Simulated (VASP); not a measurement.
A run of VASP 6.6.1 is set up as follows.

Contents of INCAR:

```
SYSTEM = Si
  PREC = Accurate
  ENCUT = 520
  EDIFF = 1E-6
  ISMEAR = 0
  SIGMA = 0.05
  LREAL = .FALSE.
  LASPH = .TRUE.
  NELM = 100
  ALGO = Normal
  ISIF = 2
  LWAVE = .FALSE.
  LCHARG = .TRUE.
  GGA = PE
  LELF = .TRUE.
  LVHAR = .TRUE.
  NBANDS = 26
```

Contents of KPOINTS:

```
Automatic mesh
0
G
  6 6 6
  0 0 0
```

The input POSCAR:

```
Si
1.0
    5.4697623842      0.0000000000      0.0000000000
    0.0000000000     -5.4697623842      0.0000000000
    0.0000000000      0.0000000000     -5.4697623842
Si
8
Direct
    0.5000000000      0.0411352421      0.0000000000
    0.0000000000      0.5000000000      0.0000000000
    0.0000000000      0.0000000000      0.5000000000
    0.5000000000      0.5000000000      0.5000000000
    0.7500000000      0.7500000000      0.7500000000
    0.2500000000      0.2500000000      0.7500000000
    0.2500000000      0.7500000000      0.2500000000
    0.7500000000      0.2500000000      0.2500000000
```

Potentials or basis: VASP PAW PBE potentials, release 64 (Si).

Run with:

```console
$ cat potpaw_PBE.64/Si/POTCAR > POTCAR
$ mpirun -np 1 vasp_std > vasp.out
```

(1) What does it give for the pressure?

(2) Predict the band gap on the k mesh.

(3) Estimate the largest force.

Results:

(1) 0.4 GPa.

(2) 0.26 eV.

(3) 2.848 eV/Å.

Caveat: the cell differs from its parent crystal (atom 1 (Si) moved -0.225 Å along Cartesian [0 1 0]); forces of over 1 eV/Å act on the atoms, so gaps and moduli don't describe the material at rest.

Cost: the PBE single point behind this (8 atoms in its input) needed 3.8 min of wall time on one MPI rank of virtual AMD Turin. The host was shared, so the time is rough.
